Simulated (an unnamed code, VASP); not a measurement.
**Two plane-wave programs on SnMo**

Contents of POSCAR:

```
SnMo
1.0
    0.0000000000      2.7479477800      2.7479477800
    2.7479477800      0.0000000000      2.7479477800
    2.7479477800      2.7479477800      0.0000000000
Sn Mo
1 1
Direct
    0.5000000000      0.5000000000      0.5000000000
    0.0000000000      0.0000000000      0.0000000000
```

Contents of INCAR.step1:

```
SYSTEM = SnMo
PREC     = Accurate       ! precision mode
ENCUT    = 550            ! plane-wave cutoff, eV
ISMEAR   = 1              ! smearing method
SIGMA    = 0.2699         ! smearing width, eV
LREAL    = .FALSE.        ! projectors in reciprocal space
LASPH    = .TRUE.         ! aspherical terms in the spheres
NELM     = 120            ! most SCF steps
NBANDS   = 21             ! bands
GGA      = PE             ! functional
ALGO     = Normal         ! electronic algorithm
EDIFF    = 1E-5           ! SCF threshold, eV
LWAVE    = .TRUE.         ! write WAVECAR
LCHARG   = .FALSE.        ! write CHGCAR
GGA_COMPAT= .FALSE.
```

Contents of INCAR.step2:

```
SYSTEM = SnMo
PREC     = Accurate       ! precision mode
ENCUT    = 550            ! plane-wave cutoff, eV
EDIFF    = 1E-6           ! SCF threshold, eV
ISMEAR   = 1              ! smearing method
SIGMA    = 0.2699         ! smearing width, eV
LREAL    = .FALSE.        ! projectors in reciprocal space
LASPH    = .TRUE.         ! aspherical terms in the spheres
NELM     = 120            ! most SCF steps
ALGO     = Normal         ! electronic algorithm
ISIF     = 2              ! what is computed and relaxed
LWAVE    = .FALSE.        ! write WAVECAR
LCHARG   = .FALSE.        ! write CHGCAR
METAGGA  = R2SCAN         ! meta-GGA
LMIXTAU  = .TRUE.       
NBANDS   = 21             ! bands
ISTART   = 1            
GGA_COMPAT= .FALSE.
```

The input KPOINTS:

```
Automatic mesh
0
G
  6 6 6
  0 0 0
```

Input for the unnamed code:

```yaml
crystal:
  lattice:
    - [0.0, 2.74794778, 2.74794778]
    - [2.74794778, 0.0, 2.74794778]
    - [2.74794778, 2.74794778, 0.0]
  atoms:
    - { symbol: Sn, position: [0.5, 0.5, 0.5] }
    - { symbol: Mo, position: [0.0, 0.0, 0.0] }
  symmetry: { tolerance: 0.0003 }
kpoints:
  mp_grid: { grid: [6, 6, 6], shift: [0, 0, 0] }
magnetization:
  spin_polarized: false
scf:
  occupations: { method: methfessel_paxton, width: 0.2699 }
  mixing: { algorithm: msr1, beta: 0.5 }
hamiltonian:
  pseudopotentials: { kind: paw }
  xc: r2scan
basis:
  ecutwfc: 500
output:
  forces: true
  stress: true
  eigenvalues: true
```

Alike in both runs: task single point; functional r2SCAN; k mesh 6 × 6 × 6; occupations methfessel-paxton of order 1, width 0.2699 eV; no spin polarisation.

```csv
,VASP,unnamed code
version,VASP 6.6.1,unnamed code
potentials or method,"VASP PAW PBE potentials, release 64 (Sn_d, Mo_sv), cutoff 550 eV",PAW plane waves
valence electrons in the cell,28,28
```

|  | VASP | unnamed code | unnamed code less VASP |
| --- | --- | --- | --- |
| gap on the k mesh at the Fermi level (eV) | none | none | - |
| pressure (GPa) | 0.0 | -0.4 | -0.39 |

VASP's potentials were made for PBE, not for r2SCAN. A gap of «none» marks a metal or a gap that the smearing closes.

How long it took:

|  | unnamed code | VASP |
| --- | --- | --- |
| wall time | 2.8 s | not given |
| run on | 1 thread | 1 core |
| processor | Intel Xeon Platinum 8259CL (Skylake/Cascade Lake) | Intel Xeon Platinum 8488C (Sapphire Rapids) |
| launch command | `dft run input.yaml --threads 1 --pin off --max-ram 2560MiB --backend cpu --events-out ev --progress --plain --runs-dir out` | `mpirun -np 1 vasp_std > vasp.out` |

Each run was timed once on a shared host, so it is rough. A run may also have computed things that aren't shown. The unnamed code was a development build. These times show the scale of the cost.
